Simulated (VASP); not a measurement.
# Ni (I4/mmm) in VASP: electric field gradients with PBE

Aim: the electric field gradients of Ni with PBE.

Program: VASP 6.6.1. These are calculated values, not measurements. Logs are shortened: lines on timing, memory, paths and dates and some standing lists are left out, and cuts for length are marked.

## (1) The cell of the first run

Symmetry: I4/mmm, No. 139, tetragonal system. Conventional cell: a = 2.500 Å, b = 2.500 Å, c = 3.642 Å, α = 90.00°, β = 90.00°, γ = 90.00°. Within 3.3 Å of Ni (site symmetry 4/mmm) lie 12 Ni at 2.50 to 2.54 Å.

## (2) Electric field gradients, PBE, collinear spin, ferromagnetic start (zz strain of +3 %)

Input file INCAR:

```
ALGO = Normal
EDIFF = 1E-8
ENCUT = 520
GGA = PE
ISIF = 2
ISMEAR = -1
ISPIN = 2
LASPH = T
LCHARG = F
LEFG = T
LMAXMIX = 4
LORBIT = 11
LREAL = F
LWAVE = F
MAGMOM = 1.5
NBANDS = 15
NELM = 150
PREC = Accurate
SIGMA = 0.05
```

Input file KPOINTS:

```
k-points
0
Gamma
  20 20 20
```

Input file POSCAR:

```
Ni
1.0
    0.0000000000      1.7679500000      1.8209885000
    1.7679500000      0.0000000000      1.8209885000
    1.7679500000      1.7679500000      0.0000000000
Ni
1
Direct
    0.0000000000      0.0000000000      0.0000000000
```

Potentials or basis: VASP PAW PBE potentials, release 64 (Ni).

Started as:

```sh
cat potpaw_PBE.64/Ni/POTCAR > POTCAR
mpirun -np 1 vasp_std > vasp.out
```

OUTCAR:

```text
EDIFF = 1E-8
   ENCUT = 520
   GGA = PE
   ISIF = 2
   ISMEAR = -1
   ISPIN = 2
   LASPH = T
   LORBIT = 11
   LREAL = F
   NELM = 150
   PREC = Accurate

 ion  position               nearest neighbor table
   1  0.000  0.000  0.000-

  LATTYP: Found a body centered tetragonal cell.
 ALAT       =     2.5002588676
 C/A-ratio  =     1.4566399692

  Lattice vectors:

 A1 = (  -1.7679500000,   0.0000000000,   1.8209885000)
 A2 = (   1.7679500000,   0.0000000000,   1.8209885000)
 A3 = (   0.0000000000,   1.7679500000,  -1.8209885000)

Analysis of symmetry for initial positions (statically):
=====================================================================
 Subroutine PRICEL returns:
 Original cell was already a primitive cell.

 Routine SETGRP: Setting up the symmetry group for a
 body centered tetragonal supercell.

 Subroutine GETGRP returns: Found 16 space group operations
 (whereof 16 operations were pure point group operations)
 out of a pool of 16 trial point group operations.

The static configuration has the point symmetry D_4h.

Analysis of symmetry for dynamics (positions and initial velocities):
=====================================================================
 Subroutine PRICEL returns:
 Original cell was already a primitive cell.

 Routine SETGRP: Setting up the symmetry group for a
 body centered tetragonal supercell.

 Subroutine GETGRP returns: Found 16 space group operations
 (whereof 16 operations were pure point group operations)
 out of a pool of 16 trial point group operations.

The dynamic configuration has the point symmetry D_4h.

Analysis of structural, dynamic, and magnetic symmetry:
=====================================================================
 Subroutine PRICEL returns:
 Original cell was already a primitive cell.

 Routine SETGRP: Setting up the symmetry group for a
 body centered tetragonal supercell.

 Subroutine GETGRP returns: Found 16 space group operations
 (whereof 16 operations were pure point group operations)
 out of a pool of 16 trial point group operations.

The overall configuration has the point symmetry D_4h.

 Subroutine INISYM returns: Found 16 space group operations
[... 578 lines left out ...]
     12      37.3814      0.00000
     13      41.2893      0.00000
     14      48.1132      0.00000
     15      49.6953      0.00000

 [... further k-points ...]

 spin component 2

 k-point     1 :       0.0000    0.0000    0.0000
  band No.  band energies     occupation
      1       0.0130      1.00000
      2       7.0765      1.00000
      3       7.2452      1.00000
      4       7.2452      1.00000
      5       8.0280      1.00000
      6       8.2096      0.99998
      7      31.9337      0.00000
      8      35.3987      0.00000
      9      35.6829      0.00000
     10      35.6829      0.00000
     11      38.4507      0.00000
     12      38.4507      0.00000
     13      38.6272      0.00000
     14      41.2874      0.00000
[... 403 lines left out ...]
      4       7.2839      1.00000
      5       8.5597      0.97860
      6       8.8900      0.05826
      7      17.7290      0.00000
      8      29.3956      0.00000
      9      32.4563      0.00000
     10      34.3972      0.00000
     11      36.3392      0.00000
     12      37.3965      0.00000
     13      41.3508      0.00000
     14      48.1820      0.00000
     15      49.8523      0.00000

 [... further k-points ...]

------------------------ aborting loop because EDIFF is reached ----------------------------------------

  FORCE on cell =-STRESS in cart. coord.  units (eV):
  Direction    XX          YY          ZZ          XY          YZ          ZX
  --------------------------------------------------------------------------------------
  -------------------------------------------------------------------------------------
  Total       -0.4714304     -0.4714304     -0.7084791      0.0000000      0.0000000     -0.0000000
  in kB      -66.3515425    -66.3515425    -99.7149957      0.0000000      0.0000000     -0.0000000
  external PRESSURE =     -77.4726935 kB  Pullay stress =       0.0000000 kB

 VOLUME and BASIS-vectors are now :
 -----------------------------------------------------------------------------
  energy-cutoff  :      520.00
  volume of cell :       11.38
      direct lattice vectors                 reciprocal lattice vectors
     0.000000000  1.767950000  1.820988500    -0.282813428  0.282813428  0.274576144
     1.767950000  0.000000000  1.820988500     0.282813428 -0.282813428  0.274576144
     1.767950000  1.767950000  0.000000000     0.282813428  0.282813428 -0.274576144

 POSITION                                       TOTAL-FORCE (eV/Angst)
 -----------------------------------------------------------------------------------
      0.00000      0.00000      0.00000         0.000000      0.000000      0.000000
 -----------------------------------------------------------------------------------
    total drift:                                0.000000     -0.000000      0.000000

  FREE ENERGIE OF THE ION-ELECTRON SYSTEM (eV)
  ---------------------------------------------------
  free  energy   TOTEN  =        -5.4630804422 eV

  energy  without entropy=       -5.4482081753  energy(sigma->0) =       -5.45564431

 Electric field gradients (V/A^2)
---------------------------------------------------------------------
 ion       V_xx      V_yy      V_zz      V_xy      V_xz      V_yz
---------------------------------------------------------------------
   1      -1.267    -1.267     2.535    -0.003     0.000     0.000
---------------------------------------------------------------------

 Electric field gradients after diagonalization (V/A^2)
 (convention: |V_zz| > |V_xx| > |V_yy|)
----------------------------------------------------------------------
 ion       V_xx      V_yy      V_zz     asymmetry (V_yy - V_xx)/ V_zz
----------------------------------------------------------------------
   1      -1.271    -1.264     2.535       0.003
----------------------------------------------------------------------

           NMR quadrupolar parameters

 Cq : quadrupolar parameter    Cq=e*Q*V_zz/h
 eta: asymmetry parameters     (V_yy - V_xx)/ V_zz
 Q  : nuclear electric quadrupole moment in mb (millibarn)
----------------------------------------------------------------------
 ion       Cq(MHz)       eta       Q (mb)
----------------------------------------------------------------------
   1       0.006       0.003       1.000
----------------------------------------------------------------------

 total charge

# of ion       s       p       d       tot
------------------------------------------
    1        0.479   0.459   8.296   9.233

 magnetization (x)

# of ion       s       p       d       tot
------------------------------------------
    1       -0.007  -0.025   0.681   0.650
```

OSZICAR:

```text
N       E                     dE             d eps       ncg     rms          rms(c)
DAV:   1     0.331755127881E+02    0.33176E+02   -0.42204E+03 40816   0.848E+02
DAV:   2    -0.497828670297E+01   -0.38154E+02   -0.35272E+02 43773   0.160E+02
DAV:   3    -0.642689202997E+01   -0.14486E+01   -0.14373E+01 47091   0.309E+01
DAV:   4    -0.643626473456E+01   -0.93727E-02   -0.93712E-02 46955   0.236E+00
DAV:   5    -0.643639325291E+01   -0.12852E-03   -0.12852E-03 48023   0.247E-01    0.990E+00
DAV:   6    -0.587325649407E+01    0.56314E+00   -0.14105E+01 55988   0.418E+01    0.658E+00
DAV:   7    -0.547778396413E+01    0.39547E+00   -0.28213E+00 52969   0.164E+01    0.172E+00
DAV:   8    -0.546679771918E+01    0.10986E-01   -0.20298E-02 45158   0.887E-01    0.930E-01
DAV:   9    -0.546381351492E+01    0.29842E-02   -0.21227E-03 62109   0.286E-01    0.291E-01
DAV:  10    -0.546307690574E+01    0.73661E-03   -0.11417E-03 61142   0.201E-01    0.388E-02
DAV:  11    -0.546307920682E+01   -0.23011E-05   -0.18065E-05 50625   0.288E-02    0.269E-02
DAV:  12    -0.546308050217E+01   -0.12954E-05   -0.18255E-06 56642   0.808E-03    0.720E-03
DAV:  13    -0.546308026769E+01    0.23448E-06   -0.13439E-07 52167   0.441E-03    0.369E-03
DAV:  14    -0.546308050963E+01   -0.24194E-06   -0.54447E-08 46053   0.165E-03    0.688E-04
DAV:  15    -0.546308044354E+01    0.66091E-07   -0.77279E-09 34974   0.689E-04    0.274E-04
DAV:  16    -0.546308044223E+01    0.13113E-08   -0.39649E-10 27217   0.202E-04
   1 F= -.54630804E+01 E0= -.54556443E+01  d E =-.148723E-01  mag=     0.6340
```

Wall time 3.9 min (1 thread of Intel Xeon Platinum 8259CL at 2.50GHz (Skylake/Cascade Lake), shared host); peak memory 0.27 GiB.

Results:

```
Free energy                                           : -5.4631 eV
Pressure                                              : -7.7 GPa
Net moment                                            : 0.63 μB per cell
Site moments                                          : Ni +0.65 μB
Largest electric field gradient by atom               : Ni +2.5 V/Å²
Valence electrons inside the program's atomic spheres : Ni 9.23
```

Electric field gradients, principal values (V/Å²):
```csv
atom,least,middle,greatest (by size)
1 Ni,-1.264,-1.271,2.535
```

Caveat: the cell differs from its parent crystal (zz strain of +3 %); the cell stands under tension; without QUAD_EFG the Cq values of the log hold for a quadrupole moment of 1 mb, not for the nuclei.
